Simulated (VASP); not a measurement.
Si: single point with LDA

The system is Si.

```
Si
1.0
     3.81941    0.00000    0.00000
     0.00000    3.81941    0.00000
     0.00000    0.00000    5.40147
Si
4
Direct
  0.00000 0.00000 0.00000
  0.00000 0.50000 0.25000
  0.50000 0.50000 0.50000
  0.50000 0.00000 0.75000
```

```yaml
Program: VASP 6.6.1
Task: single point
Functional: LDA
Potentials_or_basis: VASP PAW LDA potentials, release 64 (Si)
Cutoff: 500 eV
k_mesh: 6 × 6 × 4
Occupations: gaussian, width 0.1 eV
Spin: no spin polarisation
```

| Item | Value |
| --- | --- |
| Pressure | 0.1 GPa |
| Band gap on the k mesh | 0.49 eV |

Levels at points of the mesh, in eV from the valence-band top:
```tsv
k point	band 6	band 7	band 8	band 9	band 10	band 11
(0.00, 0.00, 0.00)	0.00	0.00	0.00	0.57	0.57	2.53
(0.50, 0.00, 0.00)	-3.84	-1.34	-1.34	2.37	2.37	4.77
(0.50, 0.50, 0.00)	-2.90	-2.90	-2.90	0.57	0.57	0.57
(0.00, 0.00, 0.50)	-1.92	-1.92	-1.92	1.03	1.03	3.03
(0.50, 0.00, 0.50)	-1.21	-1.21	-1.21	1.49	1.49	3.28
(0.50, 0.50, 0.50)	-3.95	-3.95	-3.95	4.18	4.18	4.18
```

It took 13 s on 1 thread of Intel(R) Xeon(R) Processor (Emerald Rapids), on a shared host, peak memory 0.16 GiB.

A k mesh can miss the band edges.
